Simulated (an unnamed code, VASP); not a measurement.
## Two plane-wave programs on Fe2Si

File INCAR:

```
ALGO     = Fast           # electronic algorithm
EDIFF    = 1E-7           # SCF threshold, eV
ENCUT    = 520            # plane-wave cutoff, eV
GGA      = PS             # functional
ISIF     = 2              # what is computed and relaxed
ISMEAR   = -1             # smearing method
ISPIN    = 2              # spin polarisation
LASPH    = T              # aspherical terms in the spheres
LCHARG   = F              # write CHGCAR
LMAXMIX  = 4              # l up to which the mixer works
LORBIT   = 11             # projections on sites
LREAL    = F              # projectors in reciprocal space
LWAVE    = F              # write WAVECAR
MAGMOM   = 3 3 0          # initial moments
NBANDS   = 21             # bands
NELM     = 150            # most SCF steps
PREC     = Accurate       # precision mode
SIGMA    = 0.05           # smearing width, eV
```

File KPOINTS:

```
k-points
0
Gamma
  14 14 14
```

The input POSCAR:

```
Fe2Si
1.0
   -1.3739119644      1.3739119644      4.5398954255
    1.3739119644     -1.3739119644      4.5398954255
    1.3739119644      1.3739119644     -4.5398954255
Fe Si
2 1
Direct
    0.6603680000      0.6603680000      0.0000000000
    0.3396320000      0.3396320000      0.0000000000
    0.0000000000      0.0000000000      0.0000000000
```

The input input.yaml:

```yaml
crystal:
  lattice:
    - [-1.3739119644, 1.3739119644, 4.5398954255]
    - [1.3739119644, -1.3739119644, 4.5398954255]
    - [1.3739119644, 1.3739119644, -4.5398954255]
  atoms:
    - { symbol: Fe, position: [0.660368, 0.660368, 0.0], spin: 3.0 }
    - { symbol: Fe, position: [0.339632, 0.339632, 0.0], spin: 3.0 }
    - { symbol: Si, position: [0.0, 0.0, 0.0] }
hamiltonian:
  xc: pbesol
  pseudopotentials: { kind: paw }
magnetization:
  spin_polarized: true
kpoints:
  mp_grid: { grid: [14, 14, 14] }
scf:
  occupations: { method: fermi_dirac, width: 0.05 }
output:
  forces: true
  stress: true
  eigenvalues: true
```

Alike in both runs: task single point; functional PBEsol; k mesh 14 × 14 × 14; occupations fermi-dirac, width 0.05 eV; collinear spin.

|  | VASP | unnamed code |
| --- | --- | --- |
| version | VASP 6.6.1 | unnamed code |
| potentials or method | VASP PAW PBE potentials, release 64 (Fe, Si) | unnamed-code PAW |
| plane-wave cutoff (eV) | 520 | 420 |
| valence electrons in the cell | 20 | 36 |

|  | VASP | unnamed code | unnamed code less VASP |
| --- | --- | --- | --- |
| gap on the k mesh at the Fermi level (eV) | none | none | - |
| pressure (GPa) | -18.5 | -19.0 | -0.50 |
| traceless stress, the component that is largest in VASP (GPa) | -0.75 | -0.46 | +0.296 |
| rms of the force components (eV/Å) | 0.028 | 0.007 | -0.0203 |
| net moment per atom (μB) | 0.85 | 0.85 | -0.006 |
| size of the moment on the site where the two differ most (μB) | 0.05 | 0.07 | +0.014 |

VASP's potentials were made for PBE, not for PBEsol. Site moments also hang on the region over which each program counts them. Atom by atom the forces differ by 0.020 eV/Å (rms over components). A gap of «none» marks a metal or a gap that the smearing closes. VASP's potentials hold 20 valence electrons a cell and the unnamed code's 36, so a difference there can come from the potentials and not from the codes.

Cost of the runs:

|  | VASP | unnamed code |
| --- | --- | --- |
| wall time | not given | 22 s |
| run on | 1 core | 1 thread |
| processor | AMD EPYC 9R45 (Zen 5) | Intel Xeon at 2.3 GHz |
| launch command | `mpirun -np 1 vasp_std > vasp.out` | `dft run input.yaml --threads 1 --pin off --max-ram 3584MiB --backend cpu --events-out ev --progress --plain --runs-dir out` |

Each time is that of a single run on a shared host, so it is rough. A run may also have computed things that aren't shown. The unnamed code was a development build.
